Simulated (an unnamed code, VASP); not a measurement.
## VSi2: VASP beside the unnamed code

Contents of INCAR:

```
SYSTEM = VSi2
ALGO = Normal ; EDIFF = 1E-7
ENCUT = 520 ; GGA = PE
ISIF = 2 ; ISMEAR = 0
LASPH = .True. ; LCHARG = .False.
LREAL = .False. ; LWAVE = .False.
NBANDS = 42 ; NELM = 100
PREC = Accurate ; SIGMA = 0.1
```

KPOINTS

```
k-points
0
Gamma
  6 6 4
  0 0 0
```

The input POSCAR:

```
VSi2
1.0
    4.5348000000      0.0000000000      0.0000000000
   -2.2674000000      3.9272520000      0.0000000000
    0.0000000000      0.0000000000      6.3189010000
V Si
3 6
Direct
    0.0000000000      0.5000000000      0.1666670000
    0.5000000000      0.5000000000      0.8333330000
    0.5000000000      0.0000000000      0.5000000000
    0.8375070000      0.6750140000      0.5000000000
    0.1624930000      0.8375070000      0.8333330000
    0.6750140000      0.8375070000      0.1666670000
    0.1624930000      0.3249860000      0.5000000000
    0.8375070000      0.1624930000      0.8333330000
    0.3249860000      0.1624930000      0.1666670000
```

Input for the unnamed code:

```yaml
crystal:
  lattice:
    - [4.5348, 0.0, 0.0]
    - [-2.2674, 3.927252, 0.0]
    - [0.0, 0.0, 6.318901]
  atoms:
    - { symbol: V, position: [0.0, 0.5, 0.166667] }
    - { symbol: V, position: [0.5, 0.5, 0.833333] }
    - { symbol: V, position: [0.5, 0.0, 0.5] }
    - { symbol: Si, position: [0.837507, 0.675014, 0.5] }
    - { symbol: Si, position: [0.162493, 0.837507, 0.833333] }
    - { symbol: Si, position: [0.675014, 0.837507, 0.166667] }
    - { symbol: Si, position: [0.162493, 0.324986, 0.5] }
    - { symbol: Si, position: [0.837507, 0.162493, 0.833333] }
    - { symbol: Si, position: [0.324986, 0.162493, 0.166667] }
basis:
  ecutwfc: 420
kpoints:
  mp_grid: { grid: [6, 6, 4] }
hamiltonian:
  xc: pbe
scf:
  occupations: { method: gaussian, width: 0.1 }
output:
  forces: true
  stress: true
  eigenvalues: true
```

Alike in both runs: task single point; functional PBE; k mesh 6 × 6 × 4; occupations gaussian, width 0.1 eV; no spin polarisation.

```csv
,VASP,unnamed code
version,VASP 6.6.1,unnamed code
potentials or method,"VASP PAW PBE potentials, release 64 (V_sv, Si)","scalar-relativistic, plane waves, PAW"
plane-wave cutoff (eV),520,420
valence electrons in the cell,63,63
```

VASP gave:

- gap on the k mesh at the Fermi level (eV): none
- pressure (GPa): 3.9
- traceless stress, the component that is largest in VASP (GPa): 0.90
- rms of the force components (eV/Å): 0.038

**Question.** Estimate the unnamed code's values.

**Answer.** gap on the k mesh at the Fermi level (eV): none; pressure (GPa): 3.9; traceless stress, the component that is largest in VASP (GPa): 0.90; rms of the force components (eV/Å): 0.039.

Atom by atom the forces differ by 0.001 eV/Å (rms over components). A gap of «none» marks a metal or a gap that the smearing closes. The unnamed code's warnings: structure snapped to symmetry.

Time and hardware:

- unnamed code: 8.1 s of wall time on 1 thread of an Arm Neoverse V2, started by `dft run input.yaml --threads 1 --pin off --max-ram 2560MiB --backend cpu --events-out ev --progress --plain --runs-dir out`.

Each run was timed once on a host shared with other jobs, which can slow it. A time includes anything else that the run computed. The unnamed code was a development build. These times show the scale of the cost.
